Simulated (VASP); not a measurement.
Si:

```
CELL_PARAMETERS angstrom
-1.31704 1.46466 1.88190
1.31704 -1.46466 1.88190
1.31704 1.46466 -1.88190
ATOMIC_POSITIONS crystal
Si 0.00000 0.00000 0.00000
```

The cell was generated, and may not be a known phase.

| Quantity | Value |
| --- | --- |
| Program | VASP 6.6.1 |
| Task | relaxation of cell and atoms |
| Functional | PBE |
| Potentials or basis | VASP PAW PBE potentials, release 64 (Si) |
| Cutoff | 600 eV |
| k mesh | 28 × 28 × 28 |
| Occupations | gaussian, width 0.1 eV |
| Spin | no spin polarisation |

At the start: pressure 0.0 GPa; volume 14.52 Å³/atom.

Question: How do energy, volume and symmetry change on relaxing?

Answer: Over 47 steps the energy falls by 53.2 meV/atom and the volume is 14.51 Å³/atom (-0.1 %); space group Immm (No. 71, to 0.1 Å) before, I4/mmm (No. 139, to 0.1 Å).

Step by step:
```tsv
step	energy change (eV)	largest force (eV/Å)	pressure (GPa)	volume (Å³)
1	0.0000	0.0000	0.04	14.52
3	-0.0058	0.0000	-0.18	14.54
5	-0.0179	0.0000	1.73	14.35
7	-0.0227	0.0000	0.89	14.43
9	-0.0231	0.0000	0.08	14.56
11	-0.0233	0.0000	-0.15	14.59
13	-0.0240	0.0000	-0.84	14.70
15	-0.0247	0.0000	-2.83	15.04
17	-0.0252	0.0000	-2.02	14.88
19	-0.0253	0.0000	-2.05	14.88
21	-0.0253	0.0000	-2.15	14.90
23	-0.0254	0.0000	-2.12	14.90
25	-0.0258	0.0000	-2.04	14.88
27	-0.0277	0.0000	-1.71	14.82
29	-0.0343	0.0000	-0.35	14.57
31	-0.0333	0.0000	6.83	13.56
33	-0.0431	0.0000	2.76	14.07
35	-0.0485	0.0000	2.92	14.06
37	-0.0518	0.0000	1.63	14.23
39	-0.0530	0.0000	-0.02	14.49
41	-0.0531	0.0000	0.04	14.48
43	-0.0532	0.0000	0.05	14.49
45	-0.0532	0.0000	0.00	14.50
47	-0.0532	0.0000	-0.04	14.51
```

Final structure:
```
CELL_PARAMETERS angstrom
-1.32699 1.65288 1.65350
1.32699 -1.65288 1.65350
1.32699 1.65288 -1.65350
ATOMIC_POSITIONS crystal
Si 0.00000 0.00000 0.00000
```

The PBE cell relaxation behind this took 57 min on one MPI rank of Intel Xeon Platinum 8488C (Sapphire Rapids). The command was `mpirun -np 1 vasp_std > vasp.out`. The host was shared with other jobs.
